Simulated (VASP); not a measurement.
# Ta4Br (Pm-3m) in VASP: notebook

The runs below take Ta4Br through single point, with PBE.

All numbers are computed with VASP 6.6.1; they aren't measurements. Logs are shortened: lines on timing, memory, paths and dates and some standing lists are left out, and cuts for length are marked.

## Step 1: The cell of the first run

The structure is cubic, space group Pm-3m (No. 221). The conventional cell has a = 4.487 Å, b = 4.487 Å, c = 4.487 Å, α = 90.00°, β = 90.00°, γ = 90.00°. Within 3.0 Å of Ta (site symmetry 4/mmm) lie 2 Br at 2.24 Å. Ta (site symmetry m-3m) has 12 Ta at 3.17 Å and 8 Br at 3.89 Å within 4.2 Å. Br (site symmetry m-3m) has 6 Ta at 2.24 Å within 3.0 Å.

The cell was generated, and may not be a known phase.

## Step 2: Single point, PBE

File INCAR:

```
PREC     = Accurate       # precision mode
ENCUT    = 520            # plane-wave cutoff, eV
EDIFF    = 1E-6           # SCF threshold, eV
ISMEAR   = 0              # smearing method
SIGMA    = 0.1            # smearing width, eV
LREAL    = F              # projectors in reciprocal space
LASPH    = T              # aspherical terms in the spheres
NELM     = 80             # most SCF steps
ALGO     = Normal         # electronic algorithm
ISIF     = 2              # what is computed and relaxed
LWAVE    = F              # write WAVECAR
LCHARG   = F              # write CHGCAR
GGA      = PE             # functional
NBANDS   = 34             # bands
```

File KPOINTS:

```
regular mesh
0
Gamma
  4 4 4
```

File POSCAR:

```
Ta4Br
1.0
    4.4873677000      0.0000000000      0.0000000000
    0.0000000000      4.4873677000      0.0000000000
    0.0000000000      0.0000000000      4.4873677000
Ta Br
4 1
Direct
    0.0000000000      0.5000000000      0.5000000000
    0.5000000000      0.5000000000      0.0000000000
    0.5000000000      0.0000000000      0.5000000000
    0.0000000000      0.0000000000      0.0000000000
    0.5000000000      0.5000000000      0.5000000000
```

Potentials or basis: VASP PAW PBE potentials, release 64 (Ta_pv, Br).

Run with:

```bash
> cat potpaw_PBE.64/Ta_pv/POTCAR potpaw_PBE.64/Br/POTCAR > POTCAR
> mpirun -np 1 vasp_std > vasp.out
```

OUTCAR:

```text
PREC = Accurate
   ENCUT = 520
   EDIFF = 1E-6
   ISMEAR = 0
   LREAL = F
   LASPH = T
   NELM = 80
   ISIF = 2
   GGA = PE

 ion  position               nearest neighbor table
   1  0.000  0.500  0.500-   5 2.24   5 2.24   4 3.17   2 3.17   2 3.17   4 3.17   3 3.17   4 3.17
                             4 3.17   2 3.17   3 3.17   3 3.17   2 3.17   3 3.17
   2  0.500  0.500  0.000-   5 2.24   5 2.24   4 3.17   1 3.17   1 3.17   3 3.17   3 3.17   3 3.17
                             4 3.17   3 3.17   1 3.17   4 3.17   1 3.17   4 3.17
   3  0.500  0.000  0.500-   5 2.24   5 2.24   4 3.17   1 3.17   2 3.17   4 3.17   1 3.17   2 3.17
                             2 3.17   2 3.17   1 3.17   4 3.17   4 3.17   1 3.17
   4  0.000  0.000  0.000-   1 3.17   2 3.17   3 3.17   1 3.17   3 3.17   1 3.17   2 3.17   1 3.17
                             2 3.17   3 3.17   3 3.17   2 3.17
   5  0.500  0.500  0.500-   1 2.24   2 2.24   3 2.24   2 2.24   3 2.24   1 2.24

  LATTYP: Found a simple cubic cell.
 ALAT       =     4.4873677000

  Lattice vectors:

 A1 = (   4.4873677000,   0.0000000000,   0.0000000000)
 A2 = (   0.0000000000,   4.4873677000,   0.0000000000)
 A3 = (   0.0000000000,   0.0000000000,   4.4873677000)

Analysis of symmetry for initial positions (statically):
=====================================================================
 Subroutine PRICEL returns:
 Original cell was already a primitive cell.

 Routine SETGRP: Setting up the symmetry group for a
 simple cubic supercell.

 Subroutine GETGRP returns: Found 48 space group operations
 (whereof 48 operations were pure point group operations)
 out of a pool of 48 trial point group operations.

The static configuration has the point symmetry O_h .

Analysis of symmetry for dynamics (positions and initial velocities):
=====================================================================
 Subroutine PRICEL returns:
 Original cell was already a primitive cell.

 Routine SETGRP: Setting up the symmetry group for a
 simple cubic supercell.

 Subroutine GETGRP returns: Found 48 space group operations
 (whereof 48 operations were pure point group operations)
 out of a pool of 48 trial point group operations.

The dynamic configuration has the point symmetry O_h .

 Subroutine INISYM returns: Found 48 space group operations
 (whereof 48 operations are pure point group operations),
 and found     1 'primitive' translations

----------------------------------------------------------------------------------------

                                     Primitive cell

  volume of cell :      90.3597

  direct lattice vectors                    reciprocal lattice vectors
     4.487367700  0.000000000  0.000000000     0.222847796  0.000000000  0.000000000
     0.000000000  4.487367700  0.000000000     0.000000000  0.222847796  0.000000000
     0.000000000  0.000000000  4.487367700     0.000000000  0.000000000  0.222847796

  length of vectors
     4.487367700  4.487367700  4.487367700     0.222847796  0.222847796  0.222847796

  position of ions in fractional coordinates (direct lattice)
     0.000000000  0.500000000  0.500000000
     0.500000000  0.500000000  0.000000000
     0.500000000  0.000000000  0.500000000
     0.000000000  0.000000000  0.000000000
     0.500000000  0.500000000  0.500000000

  ion indices of the primitive-cell ions
   primitive index   ion index
                 1           1
                 2           2
                 3           3
                 4           4
                 5           5

----------------------------------------------------------------------------------------

 KPOINTS: regular mesh

Automatic generation of k-mesh.
 Grid dimensions read from file:
 generate k-points for:    4    4    4

 Generating k-lattice:

  Cartesian coordinates                     Fractional coordinates (reciprocal lattice)
     0.055711949  0.000000000  0.000000000     0.250000000  0.000000000  0.000000000
     0.000000000  0.055711949  0.000000000     0.000000000  0.250000000  0.000000000
     0.000000000  0.000000000  0.055711949     0.000000000  0.000000000  0.250000000

  Length of vectors
     0.055711949  0.055711949  0.055711949

  Shift w.r.t. Gamma in fractional coordinates (k-lattice)
     0.000000000  0.000000000  0.000000000

 Subroutine IBZKPT returns following result:
 ===========================================

 Found     10 irreducible k-points:

 Following reciprocal coordinates:
            Coordinates               Weight
  0.000000  0.000000  0.000000      1.000000
  0.250000  0.000000  0.000000      6.000000
  0.500000  0.000000  0.000000      3.000000
  0.250000  0.250000  0.000000     12.000000
  0.500000  0.250000  0.000000     12.000000
  0.500000  0.500000  0.000000      3.000000
  0.250000  0.250000  0.250000      8.000000
  0.500000  0.250000  0.250000     12.000000
  0.500000  0.500000  0.250000      6.000000
  0.500000  0.500000  0.500000      1.000000
   k-points           NKPTS =     10   k-points in BZ     NKDIM =     10   number of bands    NBANDS=     34
   number of dos      NEDOS =    301   number of ions     NIONS =      5
   total plane-waves  NPLWV =  46656
   dimension x,y,z NGX =    36 NGY =   36 NGZ =   36
   dimension x,y,z NGXF=    72 NGYF=   72 NGZF=   72
   ions per type =               4   1
   NGX,Y,Z   is equivalent  to a cutoff of  13.34, 13.34, 13.34 a.u.
   NGXF,Y,Z  is equivalent  to a cutoff of  26.67, 26.67, 26.67 a.u.
 SYSTEM =  unknown system
   PREC   = accura    normal or accurate (medium, high low for compatibility)
   ISTART =      0    job   : 0-new  1-cont  2-samecut
   ICHARG =      2    charge: 1-file 2-atom 10-const
   ISPIN  =      1    spin polarized calculation?
   LNONCOLLINEAR =      F non collinear calculations
   LSORBIT =      F    spin-orbit coupling
   LASPH  =      T    aspherical Exc in radial PAW
   ENCUT  =  520.0 eV  38.22 Ry    6.18 a.u.   8.34  8.34  8.34*2*pi/ulx,y,z
   NELM   =     80;   NELMIN=  2; NELMDL= -5     # of ELM steps
   EDIFF  = 0.1E-05   stopping-criterion for ELM
   LREAL  =      F    real-space projection
   EDIFFG = 0.1E-04   stopping-criterion for IOM
   NSW    =      0    number of steps for IOM
   IBRION =     -1    ionic relax: 0-MD 1-quasi-New 2-CG
   NFREE  =      0    steps in history (QN), initial steepest desc. (CG)
   ISIF   =      2    stress and relaxation
   ISYM   =      2    0-nonsym 1-usesym 2-fastsym
   POTIM  = 0.5000    time-step for ionic-motion
   TEBEG  =    0.0;   TEEND  =   0.0 temperature during run
   PSTRESS=    0.0 pullay stress
   NELECT =      51.0000    total number of electrons
   NUPDOWN=      -1.0000    fix difference up-down
   EMIN   =  10.00;   EMAX   =-10.00  energy-range for DOS
   EFERMI =   0.00;   METHOD = LEGACY
   ISMEAR =     0;   SIGMA  =   0.10  broadening in eV -4-tet -1-fermi 0-gaus
   EFERMI_NEDOS =   21; number of points for ismear=-14 and -15
   IALGO  =     38    algorithm
   IMIX   =      4    mixing-type and parameters
     AMIX     =   0.40;   BMIX     =  1.00
     AMIX_MAG =   1.60;   BMIX_MAG =  1.00
  volume/ion in A,a.u.               =      18.07       121.96
  Fermi-wavevector in a.u.,A,eV,Ry     =   1.352923  2.556655 24.904130  1.830402
  Thomas-Fermi vector in A             =   2.480222
   LORBIT       =      0    0 simple, 1 ext, 2 COOP (PROOUT), +10 PAW based schemes
   GGA     = PE    functional components
   LHFCALC =     F    Hartree Fock is set to
   AEXX    =    0.0000 exact exchange contribution
   IVDW    =     0    specifies the selected vdW correction
   LEPSILON=     F    determine dielectric tensor
   LRPA    =     F    only Hartree local field effects (RPA)
 non-spin polarized calculation
 Gauss-broadening in eV      SIGMA  =   0.10
  energy-cutoff  :      520.00
  volume of cell :       90.36
 maximum number of plane-waves:      2469
 NGX is ok and might be reduce to    36

 number of electron      50.9999983 magnetization

 Free energy of the ion-electron system (eV)
  ---------------------------------------------------
  ext. energy  EPLUGINS =         0.00000000
  ---------------------------------------------------
  free energy    TOTEN  =       -40.53843267 eV

  energy without entropy =      -40.49866839  energy(sigma->0) =      -40.51855053

 E-fermi :   6.7351     XC(G=0): -12.2238

 val. band max:        6.7305177919   @ k =   0.5000   0.5000   0.5000
 cond. band min:       6.7685217727   @ k =   0.2500   0.2500   0.2500
 fundamental gap:      0.0380039808
 Fermi energy:         6.7350801777

 k-point     1 :       0.0000    0.0000    0.0000
  band No.  band energies     occupation
      1     -28.6145      2.00000
      2     -28.6145      2.00000
      3     -28.6145      2.00000
      4     -28.1774      2.00000
      5     -28.1774      2.00000
      6     -28.1774      2.00000
[... 26 lines left out ...]
     33      10.9393      0.00000
     34      10.9399      0.00000

 k-point     2 :       0.2500    0.0000    0.0000
  band No.  band energies     occupation
      1     -28.6147      2.00000
      2     -28.5941      2.00000
      3     -28.5941      2.00000
      4     -28.1744      2.00000
      5     -28.1744      2.00000
      6     -28.1650      2.00000
[... 26 lines left out ...]
     33      10.0950      0.00000
     34      10.1018      0.00000

 k-point     3 :       0.5000    0.0000    0.0000
  band No.  band energies     occupation
      1     -28.6171      2.00000
      2     -28.5725      2.00000
      3     -28.5725      2.00000
      4     -28.1724      2.00000
      5     -28.1724      2.00000
      6     -28.1428      2.00000
[... 26 lines left out ...]
     33       8.9456      0.00000
     34       9.9912      0.00000
[... 186 lines left out ...]
 k-point     9 :       0.5000    0.5000    0.2500
  band No.  band energies     occupation
      1     -29.1539      2.00000
      2     -28.3568      2.00000
      3     -28.2366      2.00000
      4     -28.2281      2.00000
      5     -28.2281      2.00000
      6     -28.2094      2.00000
[... 26 lines left out ...]
     33      10.2340      0.00000
     34      10.9339      0.00000

 k-point    10 :       0.5000    0.5000    0.5000
  band No.  band energies     occupation
      1     -29.2816      2.00000
      2     -28.2607      2.00000
      3     -28.2607      2.00000
      4     -28.2607      2.00000
      5     -28.2364      2.00000
      6     -28.2364      2.00000
[... 26 lines left out ...]
     33      10.6583      0.00000
     34      10.6583      0.00000

------------------------ aborting loop because EDIFF is reached ----------------------------------------

  FORCE on cell =-STRESS in cart. coord.  units (eV):
  Direction    XX          YY          ZZ          XY          YZ          ZX
  --------------------------------------------------------------------------------------
  -------------------------------------------------------------------------------------
  Total       15.9295780     15.9295780     15.9295780     -0.0000000     -0.0000000      0.0000000
  in kB      282.4488946    282.4488946    282.4488946     -0.0000000     -0.0000000      0.0000000
  external PRESSURE =     282.4488946 kB  Pullay stress =       0.0000000 kB

 VOLUME and BASIS-vectors are now :
 -----------------------------------------------------------------------------
  energy-cutoff  :      520.00
  volume of cell :       90.36
      direct lattice vectors                 reciprocal lattice vectors
     4.487367700  0.000000000  0.000000000     0.222847796  0.000000000  0.000000000
     0.000000000  4.487367700  0.000000000     0.000000000  0.222847796  0.000000000
     0.000000000  0.000000000  4.487367700     0.000000000  0.000000000  0.222847796

 POSITION                                       TOTAL-FORCE (eV/Angst)
 -----------------------------------------------------------------------------------
      0.00000      2.24368      2.24368         0.000000      0.000000      0.000000
      2.24368      2.24368      0.00000         0.000000      0.000000      0.000000
      2.24368      0.00000      2.24368         0.000000      0.000000      0.000000
      0.00000      0.00000      0.00000         0.000000      0.000000      0.000000
      2.24368      2.24368      2.24368         0.000000      0.000000      0.000000
 -----------------------------------------------------------------------------------
    total drift:                                0.000000      0.000000      0.000000

  FREE ENERGIE OF THE ION-ELECTRON SYSTEM (eV)
  ---------------------------------------------------
  free  energy   TOTEN  =       -40.5384326711 eV

  energy  without entropy=      -40.4986683922  energy(sigma->0) =      -40.51855053
```

It took 17 s on 1 thread of Intel Xeon 6975P-C (Granite Rapids), shared host; peak memory 0.2 GiB.

Results:

```
Free energy            : -40.5384 eV
Pressure               : 28.2 GPa
Band gap on the k mesh : zero (an odd number of electrons rules out a gap without spin polarisation)
```

Levels at points of the mesh, in eV from the Fermi level:
| k point | band 24 | band 25 | band 26 | band 27 | band 28 | band 29 |
| --- | --- | --- | --- | --- | --- | --- |
| (0.00, 0.00, 0.00) | -0.56 | -0.56 | -0.44 | -0.44 | 3.36 | 3.36 |
| (0.50, 0.00, 0.00) | -0.32 | -0.05 | -0.05 | -0.02 | 0.73 | 1.14 |
| (0.50, 0.50, 0.00) | -0.93 | -0.63 | -0.63 | 1.15 | 1.15 | 1.20 |
| (0.50, 0.50, 0.50) | -0.57 | -0.57 | -0.57 | 0.00 | 0.00 | 2.86 |

Caveat: the cell stands under pressure; spin-orbit coupling is left out, which moves the levels of the heavy elements.

## Step 3: Single point, PBE

This run uses another cell than the first one, of 20.56 Å³/atom.

File INCAR:

```
SYSTEM = Ta4Br
PREC = Accurate
ENCUT = 520
EDIFF = 1E-6
ISMEAR = 0
SIGMA = 0.1
LREAL = .False.
LASPH = .True.
NELM = 80
ALGO = Normal
ISIF = 2
LWAVE = .False.
LCHARG = .False.
GGA = PE
NBANDS = 34
```

File KPOINTS:

```
Automatic mesh
0
Gamma
  4 4 4
  0 0 0
```

POSCAR: that of step 2 with these lines changed.

```diff
@@ -2,5 +2,5 @@
 1.0
-    4.4873677000      0.0000000000      0.0000000000
-    0.0000000000      4.4873677000      0.0000000000
-    0.0000000000      0.0000000000      4.4873677000
+    4.6845694204      0.0000000000      0.0000000000
+    0.0000000000      4.6845694204      0.0000000000
+    0.0000000000      0.0000000000      4.6845694204
 Ta Br
```

Potentials or basis: VASP PAW PBE potentials, release 64 (Ta_pv, Br).

Run with:

```bash
> cat potpaw_PBE.64/Ta_pv/POTCAR potpaw_PBE.64/Br/POTCAR > POTCAR
> mpirun -np 1 vasp_std > vasp.out
```

Run time: 16 s. Hardware: 1 thread of Intel Xeon 6975P-C (Granite Rapids), shared host; peak memory 0.21 GiB.

It converged, with:

```
Free energy            : -41.5273 eV
Pressure               : 0.2 GPa
Band gap on the k mesh : zero (an odd number of electrons rules out a gap without spin polarisation)
```

Levels at points of the mesh, in eV from the Fermi level:
| k point | band 23 | band 24 | band 25 | band 26 | band 27 | band 28 | band 29 | band 30 |
| --- | --- | --- | --- | --- | --- | --- | --- | --- |
| (0.00, 0.00, 0.00) | -0.49 | -0.49 | -0.44 | -0.44 | -0.44 | 2.81 | 2.81 | 2.86 |
| (0.50, 0.00, 0.00) | -1.42 | -0.43 | -0.07 | -0.07 | -0.01 | 0.63 | 0.99 | 0.99 |
| (0.50, 0.50, 0.00) | -1.21 | -0.73 | -0.49 | -0.49 | 1.02 | 1.03 | 1.06 | 1.08 |
| (0.50, 0.50, 0.50) | -0.72 | -0.43 | -0.43 | -0.43 | 0.05 | 0.05 | 2.37 | 2.37 |

Caveat: spin-orbit coupling is left out, which moves the levels of the heavy elements.

The gap in the log of VASP goes by the Fermi energy; the results here count the filled bands.